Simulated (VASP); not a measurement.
Write the native input for VASP 6.6.1 that does the following.

- Task: single point
- Functional: PBEsol
- Potentials or basis: VASP PAW PBE potentials, release 64 (W_sv)
- Cutoff: 500 eV
- k mesh: 18 × 18 × 18
- Occupations: gaussian, width 0.1 eV
- Spin: no spin polarisation
- Dipole correction: no
- Further INCAR settings: ALGO = Normal; EDIFF = 1e-06; NBANDS = 13

The structure of W lies in POSCAR:

```
W
1.0
    0.0000000000      1.9989885217      1.9989885217
    1.9989885217      0.0000000000      1.9989885217
    1.9989885217      1.9989885217      0.0000000000
W
1
Direct
    0.0000000000      0.0000000000      0.0000000000
```

This isn't the form of W at room conditions, which is bcc.

The input as run:

INCAR

```
SYSTEM = W
  PREC = Accurate
  ENCUT = 500
  EDIFF = 1E-6
  ISMEAR = 0
  SIGMA = 0.1
  LREAL = .False.
  LASPH = .True.
  NELM = 120
  ALGO = Normal
  ISIF = 2
  LWAVE = .False.
  LCHARG = .False.
  GGA = PS
  NBANDS = 13
  GGA_COMPAT = .False.
```

KPOINTS

```
regular mesh
0
Gamma
  18 18 18
  0 0 0
```

Potentials or basis: VASP PAW PBE potentials, release 64 (W_sv).

Run with:

```console
$ cat potpaw_PBE.64/W_sv/POTCAR > POTCAR
$ mpirun -np 1 vasp_std > vasp.out
```

It gave:

```json
{
  "Pressure": "0.7 GPa",
  "Band gap on the k mesh": "zero (bands 7 and 8 overlap by 3.82 eV)"
}
```

Caveat: the PAW data sets were made with another functional, which shifts forces and pressure a little; spin-orbit coupling is left out, which moves the levels of the heavy elements.

Run time: 31 s on 1 thread of Intel Xeon 8481C, on a shared host, peak memory 0.17 GiB.
